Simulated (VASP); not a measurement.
# HfCuP2 (P6/mmm) in VASP: relaxation of cell and atoms with PBE

Aim: the relaxation of cell and atoms of HfCuP2 with PBE.

Everything below comes from runs of VASP 6.6.1. Logs are shortened: lines on timing, memory, paths and dates and some standing lists are left out, and cuts for length are marked.

**1. The cell of the first run**

It takes space group P6/mmm (No. 191, hexagonal). The conventional cell has a = 4.045 Å, b = 4.045 Å, c = 5.098 Å, α = 90.00°, β = 90.00°, γ = 120.00°. Hf (site symmetry 6/mmm) has 2 Cu at 2.55 Å and 12 P at 3.46 Å within 3.5 Å. Within 3.1 Å of Cu (site symmetry 6/mmm) lie 6 P at 2.34 Å and 2 Hf at 2.55 Å. Within 3.1 Å of P (site symmetry -6m2) lie 3 P at 2.34 Å and 3 Cu at 2.34 Å.

The cell was generated, and may not be a known phase.

**2. Relaxation of cell and atoms, PBE**

INCAR reads:

```
SYSTEM = HfCuP2
PREC = Accurate ; ENCUT = 600
EDIFF = 1E-7 ; ISMEAR = 0
SIGMA = 0.1 ; LREAL = .False.
LASPH = .True. ; NELM = 120
ALGO = Normal ; ISIF = 3
LWAVE = .False. ; LCHARG = .False.
GGA = PE ; IBRION = 2
NSW = 90 ; EDIFFG = -0.04
GGA_COMPAT = .False. ; NELMIN = 4
```

KPOINTS reads:

```
Automatic mesh
0
Gamma
  6 6 4
  0 0 0
```

POSCAR reads:

```
HfCuP2
1.0
    4.0450161700      0.0000000000      0.0000000000
   -2.0225080900      3.5030867600      0.0000000000
    0.0000000000      0.0000000000      5.0978300900
Hf Cu P
1 1 2
Direct
    0.0000000000      0.0000000000      0.5000000000
    0.0000000000      0.0000000000      0.0000000000
    0.3333333300      0.6666666700      0.0000000000
    0.6666666700      0.3333333300      0.0000000000
```

Potentials or basis: VASP PAW PBE potentials, release 64 (Hf_pv, Cu, P).

Started as:

```sh
> cat potpaw_PBE.64/Hf_pv/POTCAR potpaw_PBE.64/Cu/POTCAR potpaw_PBE.64/P/POTCAR > POTCAR
> mpirun -np 1 vasp_std > vasp.out
```

OUTCAR:

```text
SYSTEM = HfCuP2
   PREC = Accurate
   ENCUT = 600
   EDIFF = 1E-7
   ISMEAR = 0
   LREAL = .False.
   LASPH = .True.
   NELM = 120
   ISIF = 3
   GGA = PE
   IBRION = 2
   NSW = 90
   EDIFFG = -0.04
   NELMIN = 4

 ion  position               nearest neighbor table
   1  0.000  0.000  0.500-   2 2.55   2 2.55
   2  0.000  0.000  0.000-   3 2.34   4 2.34   4 2.34   3 2.34   4 2.34   3 2.34   1 2.55   1 2.55

   3  0.333  0.667  0.000-   4 2.34   4 2.34   2 2.34   2 2.34   2 2.34   4 2.34
   4  0.667  0.333  0.000-   3 2.34   3 2.34   2 2.34   2 2.34   2 2.34   3 2.34

  LATTYP: Found a hexagonal cell.
 ALAT       =     4.0450161700
 C/A-ratio  =     1.2602743415

  Lattice vectors:

 A1 = (   4.0450161700,   0.0000000000,   0.0000000000)
 A2 = (  -2.0225080900,   3.5030867600,   0.0000000000)
 A3 = (   0.0000000000,   0.0000000000,   5.0978300900)

Analysis of symmetry for initial positions (statically):
=====================================================================
 Subroutine PRICEL returns:
 Original cell was already a primitive cell.

 Routine SETGRP: Setting up the symmetry group for a
 hexagonal supercell.

 Subroutine GETGRP returns: Found 24 space group operations
 (whereof 24 operations were pure point group operations)
 out of a pool of 24 trial point group operations.

The static configuration has the point symmetry D_6h.

Analysis of symmetry for dynamics (positions and initial velocities):
=====================================================================
 Subroutine PRICEL returns:
 Original cell was already a primitive cell.

 Routine SETGRP: Setting up the symmetry group for a
 hexagonal supercell.

 Subroutine GETGRP returns: Found 24 space group operations
 (whereof 24 operations were pure point group operations)
 out of a pool of 24 trial point group operations.

The dynamic configuration has the point symmetry D_6h.

 Subroutine INISYM returns: Found 24 space group operations
 (whereof 24 operations are pure point group operations),
 and found     1 'primitive' translations

----------------------------------------------------------------------------------------

                                     Primitive cell

  volume of cell :      72.2365

  direct lattice vectors                    reciprocal lattice vectors
     4.045016170  0.000000000  0.000000000     0.247217800  0.142731264  0.000000000
    -2.022508090  3.503086760  0.000000000     0.000000000  0.285462527  0.000000000
     0.000000000  0.000000000  5.097830090     0.000000000  0.000000000  0.196161893

  length of vectors
     4.045016170  4.045016171  5.097830090     0.285462527  0.285462527  0.196161893

  position of ions in fractional coordinates (direct lattice)
     0.000000000  0.000000000  0.500000000
     0.000000000  0.000000000  0.000000000
     0.333333330  0.666666670  0.000000000
     0.666666670  0.333333330  0.000000000

  ion indices of the primitive-cell ions
   primitive index   ion index
                 1           1
                 2           2
                 3           3
                 4           4

----------------------------------------------------------------------------------------

 KPOINTS: Automatic mesh

Automatic generation of k-mesh.
 Grid dimensions read from file:
 generate k-points for:    6    6    4

 Generating k-lattice:

  Cartesian coordinates                     Fractional coordinates (reciprocal lattice)
     0.041202967  0.023788544  0.000000000     0.166666667  0.000000000  0.000000000
     0.000000000  0.047577088  0.000000000     0.000000000  0.166666667  0.000000000
     0.000000000  0.000000000  0.049040473     0.000000000  0.000000000  0.250000000

  Length of vectors
     0.047577088  0.047577088  0.049040473

  Shift w.r.t. Gamma in fractional coordinates (k-lattice)
     0.000000000  0.000000000  0.000000000

 Subroutine IBZKPT returns following result:
 ===========================================

 Found     21 irreducible k-points:

 Following reciprocal coordinates:
            Coordinates               Weight
  0.000000  0.000000  0.000000      1.000000
  0.166667  0.000000  0.000000      6.000000
  0.333333  0.000000  0.000000      6.000000
  0.500000  0.000000  0.000000      3.000000
  0.166667  0.166667  0.000000      6.000000
  0.333333  0.166667  0.000000     12.000000
[... 13 lines left out ...]
  0.333333  0.166667  0.500000     12.000000
  0.333333  0.333333  0.500000      2.000000
   k-points           NKPTS =     21   k-points in BZ     NKDIM =     21   number of bands    NBANDS=     19
   number of dos      NEDOS =    301   number of ions     NIONS =      4
   total plane-waves  NPLWV =  43008
   dimension x,y,z NGX =    32 NGY =   32 NGZ =   42
   dimension x,y,z NGXF=    64 NGYF=   64 NGZF=   84
   ions per type =               1   1   2
   NGX,Y,Z   is equivalent  to a cutoff of  13.15, 13.15, 13.70 a.u.
   NGXF,Y,Z  is equivalent  to a cutoff of  26.30, 26.30, 27.39 a.u.
 SYSTEM =  HfCuP2
   PREC   = accura    normal or accurate (medium, high low for compatibility)
   ISTART =      0    job   : 0-new  1-cont  2-samecut
   ICHARG =      2    charge: 1-file 2-atom 10-const
   ISPIN  =      1    spin polarized calculation?
   LNONCOLLINEAR =      F non collinear calculations
   LSORBIT =      F    spin-orbit coupling
   LASPH  =      T    aspherical Exc in radial PAW
   ENCUT  =  600.0 eV  44.10 Ry    6.64 a.u.   8.08  8.08 10.18*2*pi/ulx,y,z
   NELM   =    120;   NELMIN=  4; NELMDL= -5     # of ELM steps
   EDIFF  = 0.1E-06   stopping-criterion for ELM
   LREAL  =      F    real-space projection
   EDIFFG = -.4E-01   stopping-criterion for IOM
   NSW    =     90    number of steps for IOM
   IBRION =      2    ionic relax: 0-MD 1-quasi-New 2-CG
   NFREE  =      1    steps in history (QN), initial steepest desc. (CG)
   ISIF   =      3    stress and relaxation
   ISYM   =      2    0-nonsym 1-usesym 2-fastsym
   POTIM  = 0.5000    time-step for ionic-motion
   TEBEG  =    0.0;   TEEND  =   0.0 temperature during run
   PSTRESS=    0.0 pullay stress
   NELECT =      31.0000    total number of electrons
   NUPDOWN=      -1.0000    fix difference up-down
   EMIN   =  10.00;   EMAX   =-10.00  energy-range for DOS
   EFERMI =   0.00;   METHOD = LEGACY
   ISMEAR =     0;   SIGMA  =   0.10  broadening in eV -4-tet -1-fermi 0-gaus
   EFERMI_NEDOS =   21; number of points for ismear=-14 and -15
   IALGO  =     38    algorithm
   IMIX   =      4    mixing-type and parameters
     AMIX     =   0.40;   BMIX     =  1.00
     AMIX_MAG =   1.60;   BMIX_MAG =  1.00
  volume/ion in A,a.u.               =      18.06       121.87
  Fermi-wavevector in a.u.,A,eV,Ry     =   1.234838  2.333505 20.746493  1.524824
  Thomas-Fermi vector in A             =   2.369512
   LORBIT       =      0    0 simple, 1 ext, 2 COOP (PROOUT), +10 PAW based schemes
   GGA     = PE    functional components
   LHFCALC =     F    Hartree Fock is set to
   AEXX    =    0.0000 exact exchange contribution
   IVDW    =     0    specifies the selected vdW correction
   LEPSILON=     F    determine dielectric tensor
   LRPA    =     F    only Hartree local field effects (RPA)
 conjugate gradient relaxation of ions
 non-spin polarized calculation
 Gauss-broadening in eV      SIGMA  =   0.10
  energy-cutoff  :      600.00
  volume of cell :       72.24
 maximum number of plane-waves:      2430
   NGX = 17   NGY = 17   NGZ = 21

--------------------------------------- Ionic step        1  -------------------------------------------

 number of electron      31.0000015 magnetization

 Free energy of the ion-electron system (eV)
  ---------------------------------------------------
  ext. energy  EPLUGINS =         0.00000000
  ---------------------------------------------------
  free energy    TOTEN  =       -20.90859437 eV

  energy without entropy =      -20.88849254  energy(sigma->0) =      -20.89854346

------------------------ aborting loop because EDIFF is reached ----------------------------------------

  FORCE on cell =-STRESS in cart. coord.  units (eV):
  Direction    XX          YY          ZZ          XY          YZ          ZX
  --------------------------------------------------------------------------------------
  -------------------------------------------------------------------------------------
  Total        4.8199686      4.8199686     -0.7694558     -0.0000000      0.0000000     -0.0000000
  in kB      106.9050652    106.9050650    -17.0662352     -0.0000002      0.0000000     -0.0000000
  external PRESSURE =      65.5812983 kB  Pullay stress =       0.0000000 kB

 VOLUME and BASIS-vectors are now :
 -----------------------------------------------------------------------------
  energy-cutoff  :      600.00
  volume of cell :       72.24
      direct lattice vectors                 reciprocal lattice vectors
     4.045016170  0.000000000  0.000000000     0.247217800  0.142731264  0.000000000
    -2.022508090  3.503086760  0.000000000     0.000000000  0.285462527  0.000000000
     0.000000000  0.000000000  5.097830090     0.000000000  0.000000000  0.196161893
[... 115 lines left out ...]
 POSITION                                       TOTAL-FORCE (eV/Angst)
 -----------------------------------------------------------------------------------
      0.00000      0.00000      2.53460         0.000000      0.000000     -0.000000
      0.00000      0.00000      0.00000         0.000000      0.000000     -0.000000
     -0.00000      2.41754      0.00000        -0.000000      0.000000     -0.000000
      2.09366      1.20877     -0.00000         0.000000     -0.000000      0.000000
 -----------------------------------------------------------------------------------
    total drift:                                0.000000     -0.000000      0.000000

  FREE ENERGIE OF THE ION-ELECTRON SYSTEM (eV)
  ---------------------------------------------------
  free  energy   TOTEN  =       -21.0692573623 eV

  energy  without entropy=      -21.0542212512  energy(sigma->0) =      -21.06173931

--------------------------------------- Ionic step        5  -------------------------------------------

 number of electron      30.9999978 magnetization

 Free energy of the ion-electron system (eV)
  ---------------------------------------------------
  ext. energy  EPLUGINS =         0.00000000
  ---------------------------------------------------
  free energy    TOTEN  =       -21.07360509 eV

  energy without entropy =      -21.05840090  energy(sigma->0) =      -21.06600299

 E-fermi :   6.3915     XC(G=0): -10.5425

 val. band max:        6.3828159282   @ k =   0.5000   0.0000   0.2500
 cond. band min:       6.4172090276   @ k =   0.3333   0.1667   0.0000
 fundamental gap:      0.0343930994
 Fermi energy:         6.3914621446

 k-point     1 :       0.0000    0.0000    0.0000
  band No.  band energies     occupation
      1     -26.1064      2.00000
      2     -26.1064      2.00000
      3     -25.9540      2.00000
      4      -8.4005      2.00000
      5      -0.3586      2.00000
      6      -0.3586      2.00000
[... 11 lines left out ...]
     18       7.1435      0.00000
     19       7.1435      0.00000
[... 460 lines left out ...]
 POSITION                                       TOTAL-FORCE (eV/Angst)
 -----------------------------------------------------------------------------------
      0.00000      0.00000      2.51026        -0.000000      0.000000      0.000000
      0.00000      0.00000      5.02051        -0.000000      0.000000      0.000000
     -0.00000      2.41775      5.02051         0.000000      0.000000     -0.000000
      2.09383      1.20888      0.00000        -0.000000     -0.000000      0.000000
 -----------------------------------------------------------------------------------
    total drift:                                0.000000     -0.000000      0.000000

  FREE ENERGIE OF THE ION-ELECTRON SYSTEM (eV)
  ---------------------------------------------------
  free  energy   TOTEN  =       -21.0736050855 eV

  energy  without entropy=      -21.0584009031  energy(sigma->0) =      -21.06600299

 reached required accuracy - stopping structural energy minimisation
```

Wall time 1.9 min (1 thread of Intel Xeon (Emerald Rapids), shared host); peak memory 0.24 GiB.

Results:

| Quantity | Value |
| --- | --- |
| Free energy | -21.0736 eV |
| Relaxed volume | 19.06 Å³/atom |
| Relaxed cell | a = 4.188 Å, b = 4.188 Å, c = 5.021 Å, α = 90.00°, β = 90.00°, γ = 120.00° |
| Space group after relaxing (to 0.1 Å) | P6/mmm (No. 191) |
| Energy gained by relaxing | 41.3 meV/atom |
| Ionic steps | 5 |
| Pressure after relaxing | 0.1 GPa |
| Band gap on the k mesh | zero (an odd number of electrons rules out a gap without spin polarisation) |

Stress tensor (GPa, compression positive):
```
 0.23  0.00  0.00
 0.00  0.23  0.00
 0.00  0.00 -0.06
```

Step by step:
```tsv
step	energy change (eV)	largest force (eV/Å)	pressure (GPa)	volume (Å³)
1	0.0000	0.0000	6.56	72.24
2	-0.1149	0.0000	-3.75	80.13
3	-0.1607	0.0000	-0.78	77.07
4	-0.1607	0.0000	-0.63	76.97
5	-0.1650	0.0000	0.13	76.25
```

Final structure:
```
Hf Cu P
1.0
     4.18767    0.00000    0.00000
    -2.09383    3.62663    0.00000
     0.00000    0.00000    5.02051
Hf Cu P
1 1 2
Direct
  0.00000 0.00000 0.50000
  0.00000 0.00000 0.00000
  0.33333 0.66667 0.00000
  0.66667 0.33333 0.00000
```

Levels at points of the mesh, in eV from the Fermi level:
```tsv
k point	band 12	band 13	band 14	band 15	band 16	band 17	band 18	band 19
(0.00, 0.00, 0.00)	-2.83	-2.10	-2.10	-2.04	-2.04	-0.09	0.75	0.75
(0.50, 0.00, 0.00)	-3.08	-2.44	-2.02	-0.89	0.87	0.90	1.71	1.90
(0.00, 0.00, 0.50)	-2.65	-2.65	-2.00	-2.00	-0.96	0.10	0.10	1.12
(0.50, 0.00, 0.50)	-4.07	-2.83	-2.82	-1.07	0.59	1.22	1.77	1.78
```

Caveat: spin-orbit coupling is left out, which moves the levels of the heavy elements; an odd number of electrons without spin polarisation forces a metal; a magnetic or distorted state may lie lower.

The gap in the log of VASP goes by the Fermi energy; the results here count the filled bands.